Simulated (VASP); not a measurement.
Write the native input for VASP 6.6.1 that does the following.

```
Task                   : single point
Functional             : LDA
Potentials or basis    : VASP PAW LDA potentials, release 64 (La, Tl_d, H)
Cutoff                 : 400 eV
k mesh                 : 4 × 4 × 1
Occupations            : methfessel-paxton, width 0.01 eV
Spin                   : no spin polarisation
Dipole correction      : yes
Further INCAR settings : ALGO = Normal; EDIFF = 1e-06; NBANDS = 32; NELMDL = -8
```

The structure of La2Tl2H lies in POSCAR:

```
La2Tl2H
1.0
    3.9360000000      0.0000000000      0.0000000000
    0.0000000000      3.9360000000      0.0000000000
    0.0000000000      0.0000000000     22.9040000000
La Tl H
2 2 1
Direct
    0.0000000000      0.0000000000      0.3318197695
    0.0000000000      0.0000000000      0.5036674817
    0.5000000000      0.5000000000      0.4177436256
    0.5000000000      0.5000000000      0.5895913378
    1.0000000000      1.0000000000      0.6029308652
```

One way to write it, as run:

INCAR

```
ALGO     = Normal         # electronic algorithm
DIPOL    = 0.5 0.5 0.489
EDIFF    = 1E-6           # SCF threshold, eV
ENCUT    = 400            # plane-wave cutoff, eV
GGA      = CA             # functional
GGA_COMPAT= False        
IDIPOL   = 3            
ISIF     = 2              # what is computed and relaxed
ISMEAR   = 1              # smearing method
LASPH    = True           # aspherical terms in the spheres
LCHARG   = False          # write CHGCAR
LDIPOL   = True         
LMAXMIX  = 6              # l up to which the mixer works
LREAL    = False          # projectors in reciprocal space
LWAVE    = False          # write WAVECAR
NBANDS   = 32             # bands
NELM     = 200            # most SCF steps
NELMDL   = -8           
PREC     = Accurate       # precision mode
SIGMA    = 0.01           # smearing width, eV
```

KPOINTS

```
k-points
0
Gamma
  4 4 1
```

Potentials or basis: VASP PAW LDA potentials, release 64 (La, Tl_d, H).

The run is started by

```sh
$ cat potpaw_LDA.64/La/POTCAR potpaw_LDA.64/Tl_d/POTCAR potpaw_LDA.64/H/POTCAR > POTCAR
$ mpirun -np 1 vasp_std > vasp.out
```

Results of the run:

```
Largest force          : 0.670 eV/Å
Band gap on the k mesh : zero (an odd number of electrons rules out a gap without spin polarisation)
```

Caveat: the k points lie up to 0.40 Å⁻¹ apart, too coarse for converged energies and pressures of a metal; spin-orbit coupling is left out, which moves the levels of the heavy elements.

Run time: 4 min on 1 thread of Intel(R) Xeon(R) Processor (Emerald Rapids) (shared host), peak memory 0.3 GiB.
